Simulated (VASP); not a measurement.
# InGa3P4 (I-42m) in VASP: further runs

The runs below take InGa3P4 through single point, with PBE, r2SCAN.

Program: VASP 6.6.1. These are calculated values, not measurements. Logs are shortened: lines on timing, memory, paths and dates and some standing lists are left out, and cuts for length are marked.

### Step 1. The cell of the first run

Symmetry: I-42m, No. 121, tetragonal system. Conventional cell: a = 5.567 Å, b = 5.567 Å, c = 11.111 Å, α = 90.00°, β = 90.00°, γ = 90.00°. Within 3.1 Å of Ga (site symmetry -4) lie 4 P at 2.38 Å. Within 3.1 Å of Ga (site symmetry -42m) lie 4 P at 2.36 Å. Within 3.1 Å of P (site symmetry m) lie 3 Ga at 2.36 to 2.38 Å and 1 In at 2.53 Å. In (site symmetry -42m) has 4 P at 2.53 Å within 3.3 Å.

### Step 2. Single point, PBE

Contents of INCAR:

```
PREC = Accurate ; ENCUT = 520
EDIFF = 1E-7 ; ISMEAR = -1
SIGMA = 0.02 ; LREAL = False
LASPH = True ; NELM = 60
ALGO = Normal ; ISIF = 2
LWAVE = False ; LCHARG = True
GGA = PE ; LELF = True
LVHAR = True ; NBANDS = 46
```

Contents of KPOINTS:

```
Automatic mesh
0
Gamma
  6 6 6
```

Contents of POSCAR:

```
InGa3P4
1.0
   -2.7834816796      2.7834816796      5.5557041547
    2.7834816796     -2.7834816796      5.5557041547
    2.7834816796      2.7834816796     -5.5557041547
Ga P In
3 4 1
Direct
    0.7500000000      0.2500000000      0.5000000000
    0.5000000000      0.5000000000      0.0000000000
    0.2500000000      0.7500000000      0.5000000000
    0.1331493740      0.6064081504      0.0000000000
    0.8668506260      0.8668506260      0.4732587765
    0.6064081504      0.1331493740      0.0000000000
    0.3935918496      0.3935918496      0.5267412235
    0.0000000000      0.0000000000      0.0000000000
```

Potentials or basis: VASP PAW PBE potentials, release 64 (Ga_d, P, In_d).

Run with:

```console
$ cat potpaw_PBE.64/Ga_d/POTCAR potpaw_PBE.64/P/POTCAR potpaw_PBE.64/In_d/POTCAR > POTCAR
$ mpirun -np 1 vasp_std > vasp.out
```

OUTCAR:

```text
PREC = Accurate
   ENCUT = 520
   EDIFF = 1E-7
   ISMEAR = -1
   LREAL = False
   LASPH = True
   NELM = 60
   ISIF = 2
   GGA = PE

 ion  position               nearest neighbor table
   1  0.750  0.250  0.500-   7 2.38   4 2.38   6 2.38   5 2.38
   2  0.500  0.500  0.000-   5 2.36   4 2.36   6 2.36   7 2.36
   3  0.250  0.750  0.500-   7 2.38   6 2.38   4 2.38   5 2.38
   4  0.133  0.606  0.000-   2 2.36   3 2.38   1 2.38   8 2.53
   5  0.867  0.867  0.473-   2 2.36   1 2.38   3 2.38   8 2.53
   6  0.606  0.133  0.000-   2 2.36   1 2.38   3 2.38   8 2.53
   7  0.394  0.394  0.527-   2 2.36   1 2.38   3 2.38   8 2.53
   8  0.000  0.000  0.000-   5 2.53   7 2.53   6 2.53   4 2.53

  LATTYP: Found a body centered tetragonal cell.
 ALAT       =     5.5669633592
 C/A-ratio  =     1.9959549924

  Lattice vectors:

 A1 = (  -2.7834816796,   2.7834816796,   5.5557041547)
 A2 = (   2.7834816796,  -2.7834816796,   5.5557041547)
 A3 = (   2.7834816796,   2.7834816796,  -5.5557041547)

Analysis of symmetry for initial positions (statically):
=====================================================================
 Subroutine PRICEL returns:
 Original cell was already a primitive cell.

 Routine SETGRP: Setting up the symmetry group for a
 body centered tetragonal supercell.

 Subroutine GETGRP returns: Found  8 space group operations
 (whereof  8 operations were pure point group operations)
 out of a pool of 16 trial point group operations.

The static configuration has the point symmetry D_2d.

Analysis of symmetry for dynamics (positions and initial velocities):
=====================================================================
 Subroutine PRICEL returns:
 Original cell was already a primitive cell.

 Routine SETGRP: Setting up the symmetry group for a
 body centered tetragonal supercell.

 Subroutine GETGRP returns: Found  8 space group operations
 (whereof  8 operations were pure point group operations)
 out of a pool of 16 trial point group operations.

The dynamic configuration has the point symmetry D_2d.

 Subroutine INISYM returns: Found  8 space group operations
 (whereof  8 operations are pure point group operations),
 and found     1 'primitive' translations

----------------------------------------------------------------------------------------

                                     Primitive cell

  volume of cell :     172.1773

  direct lattice vectors                    reciprocal lattice vectors
    -2.783481680  2.783481680  5.555704155     0.000000000  0.179631145  0.089997593
     2.783481680 -2.783481680  5.555704155     0.179631145  0.000000000  0.089997593
     2.783481680  2.783481680 -5.555704155     0.179631145  0.179631145  0.000000000

  length of vectors
     6.808919824  6.808919824  6.808919824     0.200915193  0.200915193  0.254036801

  position of ions in fractional coordinates (direct lattice)
     0.750000000  0.250000000  0.500000000
     0.500000000  0.500000000  0.000000000
     0.250000000  0.750000000  0.500000000
     0.133149374  0.606408150  0.000000000
     0.866850626  0.866850626  0.473258777
     0.606408150  0.133149374  0.000000000
     0.393591850  0.393591850  0.526741223
     0.000000000  0.000000000  0.000000000

  ion indices of the primitive-cell ions
   primitive index   ion index
                 1           1
                 2           2
                 3           3
                 4           4
                 5           5
                 6           6
                 7           7
                 8           8

----------------------------------------------------------------------------------------

 KPOINTS: Automatic mesh

Automatic generation of k-mesh.
 Grid dimensions read from file:
 generate k-points for:    6    6    6

 Generating k-lattice:

  Cartesian coordinates                     Fractional coordinates (reciprocal lattice)
     0.000000000  0.029938524  0.014999599     0.166666667  0.000000000  0.000000000
     0.029938524  0.000000000  0.014999599     0.000000000  0.166666667  0.000000000
     0.029938524  0.029938524  0.000000000     0.000000000  0.000000000  0.166666667

  Length of vectors
     0.033485866  0.033485866  0.042339467

  Shift w.r.t. Gamma in fractional coordinates (k-lattice)
     0.000000000  0.000000000  0.000000000

 Subroutine IBZKPT returns following result:
 ===========================================

 Found     30 irreducible k-points:

 Following reciprocal coordinates:
            Coordinates               Weight
  0.000000  0.000000  0.000000      1.000000
  0.166667  0.000000 -0.000000      8.000000
  0.333333  0.000000 -0.000000      8.000000
  0.500000  0.000000 -0.000000      4.000000
  0.166667  0.166667 -0.000000      8.000000
  0.333333  0.166667 -0.000000     16.000000
[... 16 lines left out ...]
 -0.333333 -0.333333  0.166667      8.000000
 -0.166667 -0.333333  0.166667      8.000000
 [... further k-points ...]
   k-points           NKPTS =     30   k-points in BZ     NKDIM =     30   number of bands    NBANDS=     46
   number of dos      NEDOS =    301   number of ions     NIONS =      8
   total plane-waves  NPLWV = 157464
   dimension x,y,z NGX =    54 NGY =   54 NGZ =   54
   dimension x,y,z NGXF=   108 NGYF=  108 NGZF=  108
   ions per type =               3   4   1
   NGX,Y,Z   is equivalent  to a cutoff of  13.18, 13.18, 13.18 a.u.
   NGXF,Y,Z  is equivalent  to a cutoff of  26.37, 26.37, 26.37 a.u.
 SYSTEM =  unknown system
   PREC   = accura    normal or accurate (medium, high low for compatibility)
   ISTART =      0    job   : 0-new  1-cont  2-samecut
   ICHARG =      2    charge: 1-file 2-atom 10-const
   ISPIN  =      1    spin polarized calculation?
   LNONCOLLINEAR =      F non collinear calculations
   LSORBIT =      F    spin-orbit coupling
   LASPH  =      T    aspherical Exc in radial PAW
   ENCUT  =  520.0 eV  38.22 Ry    6.18 a.u.  12.66 12.66 12.66*2*pi/ulx,y,z
   NELM   =     60;   NELMIN=  2; NELMDL= -5     # of ELM steps
   EDIFF  = 0.1E-06   stopping-criterion for ELM
   LREAL  =      F    real-space projection
   EDIFFG = 0.1E-05   stopping-criterion for IOM
   NSW    =      0    number of steps for IOM
   IBRION =     -1    ionic relax: 0-MD 1-quasi-New 2-CG
   NFREE  =      0    steps in history (QN), initial steepest desc. (CG)
   ISIF   =      2    stress and relaxation
   ISYM   =      2    0-nonsym 1-usesym 2-fastsym
   POTIM  = 0.5000    time-step for ionic-motion
   TEBEG  =    0.0;   TEEND  =   0.0 temperature during run
   PSTRESS=    0.0 pullay stress
   NELECT =      72.0000    total number of electrons
   NUPDOWN=      -1.0000    fix difference up-down
   EMIN   =  10.00;   EMAX   =-10.00  energy-range for DOS
   EFERMI =   0.00;   METHOD = LEGACY
   ISMEAR =    -1;   SIGMA  =   0.02  broadening in eV -4-tet -1-fermi 0-gaus
   EFERMI_NEDOS =   21; number of points for ismear=-14 and -15
   IALGO  =     38    algorithm
   IMIX   =      4    mixing-type and parameters
     AMIX     =   0.40;   BMIX     =  1.00
     AMIX_MAG =   1.60;   BMIX_MAG =  1.00
  volume/ion in A,a.u.               =      21.52       145.24
  Fermi-wavevector in a.u.,A,eV,Ry     =   1.224223  2.313445 20.391336  1.498721
  Thomas-Fermi vector in A             =   2.359305
   LORBIT       =      0    0 simple, 1 ext, 2 COOP (PROOUT), +10 PAW based schemes
   GGA     = PE    functional components
   LHFCALC =     F    Hartree Fock is set to
   AEXX    =    0.0000 exact exchange contribution
   IVDW    =     0    specifies the selected vdW correction
   LEPSILON=     F    determine dielectric tensor
   LRPA    =     F    only Hartree local field effects (RPA)
 non-spin polarized calculation
  energy-cutoff  :      520.00
  volume of cell :      172.18
 maximum number of plane-waves:      4673
 NGX is ok and might be reduce to    54
   NGX = 25   NGY = 25   NGZ = 25

 number of electron      72.0000014 magnetization

 Free energy of the ion-electron system (eV)
  ---------------------------------------------------
  ext. energy  EPLUGINS =         0.00000000
  ---------------------------------------------------
  free energy    TOTEN  =       -35.65056302 eV

  energy without entropy =      -35.65056302  energy(sigma->0) =      -35.65056302

 E-fermi :   5.2253     XC(G=0):  -9.6729

 val. band max:        4.7918595202   @ k =   0.0000   0.0000   0.0000
 cond. band min:       6.1357381817   @ k =   0.0000   0.0000   0.0000
 fundamental gap:      1.3438786615
 Fermi energy:         5.2252656705

 k-point     1 :       0.0000    0.0000    0.0000
  band No.  band energies     occupation
      1      -9.8622      2.00000
      2      -9.8432      2.00000
      3      -9.8432      2.00000
      4      -9.7678      2.00000
      5      -9.7678      2.00000
      6      -9.7298      2.00000
[... 38 lines left out ...]
     45       9.4680      0.00000
     46       9.4738      0.00000

 k-point     2 :       0.1667    0.0000   -0.0000
  band No.  band energies     occupation
      1      -9.8574      2.00000
      2      -9.8429      2.00000
      3      -9.8403      2.00000
      4      -9.7743      2.00000
      5      -9.7661      2.00000
      6      -9.7349      2.00000
[... 38 lines left out ...]
     45       9.4220      0.00000
     46      10.0118      0.00000

 k-point     3 :       0.3333    0.0000   -0.0000
  band No.  band energies     occupation
      1      -9.8472      2.00000
      2      -9.8412      2.00000
      3      -9.8307      2.00000
      4      -9.7916      2.00000
      5      -9.7628      2.00000
      6      -9.7464      2.00000
[... 38 lines left out ...]
     45      10.0130      0.00000
     46      10.2581      0.00000

 k-point     4 :       0.5000    0.0000   -0.0000
  band No.  band energies     occupation
      1      -9.8414      2.00000
      2      -9.8400      2.00000
      3      -9.8171      2.00000
      4      -9.8090      2.00000
      5      -9.7576      2.00000
      6      -9.7570      2.00000
[... 920 lines left out ...]
     45       9.7262      0.00000
     46       9.9324      0.00000

 k-point    23 :      -0.3333   -0.3333    0.1667
  band No.  band energies     occupation
      1      -9.8500      2.00000
      2      -9.8447      2.00000
      3      -9.8442      2.00000
      4      -9.7808      2.00000
      5      -9.7622      2.00000
      6      -9.7387      2.00000
[... 38 lines left out ...]
     45       9.9681      0.00000
     46      10.3865      0.00000

 k-point    24 :      -0.1667   -0.3333    0.1667
  band No.  band energies     occupation
      1      -9.8515      2.00000
      2      -9.8485      2.00000
      3      -9.8460      2.00000
      4      -9.7729      2.00000
      5      -9.7641      2.00000
      6      -9.7344      2.00000
[... 38 lines left out ...]
     45       9.3751      0.00000
     46       9.9729      0.00000

 [... further k-points ...]
[... 5 lines left out ...]
  --------------------------------------------------------------------------------------
  -------------------------------------------------------------------------------------
  Total        2.3470036      2.3470036      2.3469859      0.0000000      0.0000000      0.0000000
  in kB       21.8397921     21.8397921     21.8396277      0.0000000      0.0000000      0.0000000
  external PRESSURE =      21.8397373 kB  Pullay stress =       0.0000000 kB

 VOLUME and BASIS-vectors are now :
 -----------------------------------------------------------------------------
  energy-cutoff  :      520.00
  volume of cell :      172.18
      direct lattice vectors                 reciprocal lattice vectors
    -2.783481680  2.783481680  5.555704155     0.000000000  0.179631145  0.089997593
     2.783481680 -2.783481680  5.555704155     0.179631145  0.000000000  0.089997593
     2.783481680  2.783481680 -5.555704155     0.179631145  0.179631145  0.000000000

 POSITION                                       TOTAL-FORCE (eV/Angst)
 -----------------------------------------------------------------------------------
     -0.00000      2.78348      2.77785         0.000000     -0.000000      0.000000
      0.00000      0.00000      5.55570         0.000000     -0.000000      0.000000
      2.78348     -0.00000      2.77785         0.000000     -0.000000      0.000000
      1.31731     -1.31731      4.10876         0.009660     -0.009660      0.001868
      1.31731      1.31731      7.00265         0.009660      0.009660     -0.001868
     -1.31731      1.31731      4.10876        -0.009660      0.009660      0.001868
      1.46617      1.46617      1.44694        -0.009660     -0.009660     -0.001868
      0.00000      0.00000      0.00000         0.000000     -0.000000      0.000000
 -----------------------------------------------------------------------------------
    total drift:                                0.000004      0.000004      0.000001

  FREE ENERGIE OF THE ION-ELECTRON SYSTEM (eV)
  ---------------------------------------------------
  free  energy   TOTEN  =       -35.6505630244 eV

  energy  without entropy=      -35.6505630244  energy(sigma->0) =      -35.65056302
```

It took 5.2 min on 1 thread of Intel Xeon 6975P-C (Granite Rapids), shared host; peak memory 0.52 GiB.

Results:

| Property | Result |
| --- | --- |
| Free energy | -35.6506 eV |
| Pressure | 2.2 GPa |
| Largest force | 0.014 eV/Å |
| Band gap on the k mesh | 1.34 eV |

Forces in eV/Å, atoms in the order of the input:
```
Ga   0.000  0.000  0.000
Ga   0.000  0.000  0.000
Ga   0.000  0.000  0.000
P    0.010 -0.010  0.002
P    0.010  0.010 -0.002
P   -0.010  0.010  0.002
P   -0.010 -0.010 -0.002
In   0.000  0.000  0.000
```

Levels at points of the mesh, in eV from the valence-band top:
```csv
k point,band 34,band 35,band 36,band 37,band 38,band 39
"(0.00, 0.00, 0.00)",-0.06,0.00,0.00,1.34,1.69,1.96
"(0.50, 0.00, 0.00)",-1.91,-1.22,-1.15,3.07,3.39,3.40
"(0.50, 0.50, 0.00)",-1.08,-0.87,-0.86,1.43,1.73,2.79
"(0.50, 0.50, 0.50)",-1.82,-1.36,-1.36,1.72,1.72,1.82
```

Caveat: spin-orbit coupling is left out, which moves the levels of the heavy elements.

### Step 3. Single point, PBE

This run uses another cell than the first one, of 22.16 Å³/atom.

Contents of INCAR:

```
  ALGO = Normal
  EDIFF = 1E-7
  ENCUT = 520
  GGA = PE
  ISIF = 2
  ISMEAR = -1
  LASPH = True
  LCHARG = False
  LREAL = False
  LWAVE = False
  NBANDS = 46
  NELM = 100
  PREC = Accurate
  SIGMA = 0.02
```

Contents of KPOINTS:

```
k-points
0
Gamma
  6 6 6
```

Contents of POSCAR:

```
InGa3P4
1.0
   -2.8104265173      2.8104265173      5.6100222854
    2.8104265173     -2.8104265173      5.6100222854
    2.8104265173      2.8104265173     -5.6100222854
Ga P In
3 4 1
Direct
    0.7500000000      0.2500000000      0.5000000000
    0.5000000000      0.5000000000      0.0000000000
    0.2500000000      0.7500000000      0.5000000000
    0.1329398972      0.6068629391      0.0000000000
    0.8670601028      0.8670601028      0.4739230419
    0.6068629391      0.1329398972      0.0000000000
    0.3931370609      0.3931370609      0.5260769581
    0.0000000000      0.0000000000      0.0000000000
```

Potentials or basis: VASP PAW PBE potentials, release 64 (Ga_d, P, In_d).

Run with:

```console
$ cat potpaw_PBE.64/Ga_d/POTCAR potpaw_PBE.64/P/POTCAR potpaw_PBE.64/In_d/POTCAR > POTCAR
$ mpirun -np 1 vasp_std > vasp.out
```

Wall time 5.5 min (1 thread of Intel Xeon 6975P-C (Granite Rapids), shared host); peak memory 0.51 GiB.

It converged, with:

- Free energy: -35.6848 eV
- Pressure: 0.0 GPa
- Band gap on the k mesh: 1.15 eV

Forces on the atoms (eV/Å):
```
Ga   0.000  0.000  0.000
Ga   0.000  0.000  0.000
Ga   0.000  0.000  0.000
P    0.001 -0.001  0.002
P    0.001  0.001 -0.002
P   -0.001  0.001  0.002
P   -0.001 -0.001 -0.002
In   0.000  0.000  0.000
```

Levels at points of the mesh, in eV from the valence-band top:
| k point | band 33 | band 34 | band 35 | band 36 | band 37 | band 38 | band 39 | band 40 |
| --- | --- | --- | --- | --- | --- | --- | --- | --- |
| (0.00, 0.00, 0.00) | -2.44 | -0.05 | 0.00 | 0.00 | 1.15 | 1.74 | 1.95 | 3.92 |
| (0.50, 0.00, 0.00) | -2.21 | -1.83 | -1.17 | -1.11 | 3.01 | 3.36 | 3.37 | 3.52 |
| (0.50, 0.50, 0.00) | -1.13 | -1.03 | -0.84 | -0.83 | 1.35 | 1.65 | 2.74 | 3.32 |
| (0.50, 0.50, 0.50) | -1.75 | -1.75 | -1.31 | -1.31 | 1.77 | 1.77 | 1.84 | 2.06 |

Caveat: spin-orbit coupling is left out, which moves the levels of the heavy elements. A k mesh can miss the band edges.

(Continued in part 2 of 2.)
